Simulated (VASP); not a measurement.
Input of a VASP 6.6.1 run:

The input INCAR:

```
SYSTEM = Co
PREC = Accurate ; ENCUT = 600
EDIFF = 1E-6 ; ISMEAR = -1
SIGMA = 0.05 ; LREAL = .FALSE.
LASPH = .TRUE. ; NELM = 200
ALGO = Normal ; ISIF = 2
LWAVE = .FALSE. ; LCHARG = .FALSE.
ISPIN = 2 ; MAGMOM = 1.7 1.7 1.7
LORBIT = 11 ; LMAXMIX = 4
GGA = RE ; NBANDS = 24
GGA_COMPAT = .FALSE.
```

File KPOINTS:

```
Automatic mesh
0
G
  9 9 13
  0 0 0
```

Contents of POSCAR:

```
Co
1.0
    3.9893142047      0.0000000000      0.0000000000
   -1.9946571024      3.4548474449      0.0000000000
    0.0000000000      0.0000000000      2.4542400291
Co
3
Direct
    1.0000000000      1.0000000000      0.0000000000
    0.3333333333      0.6666666667      0.5000000000
    0.6666666667      0.3333333333      0.5000000000
```

Potentials or basis: VASP PAW PBE potentials, release 64 (Co).

The run is started by

```console
$ cat potpaw_PBE.64/Co/POTCAR > POTCAR
$ mpirun -np 1 vasp_std > vasp.out
```

Q: What does it give for the pressure?

A: -0.5 GPa.

Q: Predict the band gap on the k mesh.

A: Zero (filled and empty bands overlap).

Q: What does it give for the site moments?

A: Co +1.65, +1.72 (each value once) μB.

Q: Estimate the net moment.

A: 5.00 μB per cell.

Caveat: the PAW data sets were made with another functional, which shifts forces and pressure a little.

Time and hardware: the revPBE single point behind this (3 atoms in its input) needed 2.9 min of wall time on one MPI rank of virtual AMD Turin. The host was shared, so the time is rough.
